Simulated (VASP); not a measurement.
A run of VASP 6.6.1:

The input INCAR:

```
ALGO     = Normal         # electronic algorithm
EDIFF    = 1E-6           # SCF threshold, eV
ENCUT    = 600            # plane-wave cutoff, eV
GGA_COMPAT= False        
ISIF     = 2              # what is computed and relaxed
ISMEAR   = 0              # smearing method
LASPH    = True           # aspherical terms in the spheres
LCHARG   = False          # write CHGCAR
LREAL    = False          # projectors in reciprocal space
LWAVE    = False          # write WAVECAR
NBANDS   = 16             # bands
NELM     = 120            # most SCF steps
PREC     = Accurate       # precision mode
SIGMA    = 0.01           # smearing width, eV
```

The input KPOINTS:

```
k-points
0
Gamma
  4 4 2
```

POSCAR

```
BN
1.0
    2.5360000000      0.0000000000      0.0000000000
   -1.2680000000      2.1962400000      0.0000000000
    0.0000000000      0.0000000000      4.1990000000
B N
2 2
Direct
    0.6666666667      0.3333333333      0.0000000000
    0.3333333333      0.6666666667      0.5000000000
    0.6666666667      0.3333333333      0.3750000000
    0.3333333333      0.6666666667      0.8750000000
```

Potentials or basis: VASP PAW LDA potentials, release 64 (B, N).

Command:

```sh
$ cat potpaw_LDA.64/B/POTCAR potpaw_LDA.64/N/POTCAR > POTCAR
$ mpirun -np 1 vasp_std > vasp.out
```

Hardware: 1 thread of Intel(R) Xeon(R) Processor (Emerald Rapids), on a shared host.

Problem. Estimate the wall time of this run.

Solution. Wall time 5 s on 1 thread of Intel(R) Xeon(R) Processor (Emerald Rapids) (shared host), peak memory 0.12 GiB. Counts: scf iterations 12, k points 8.
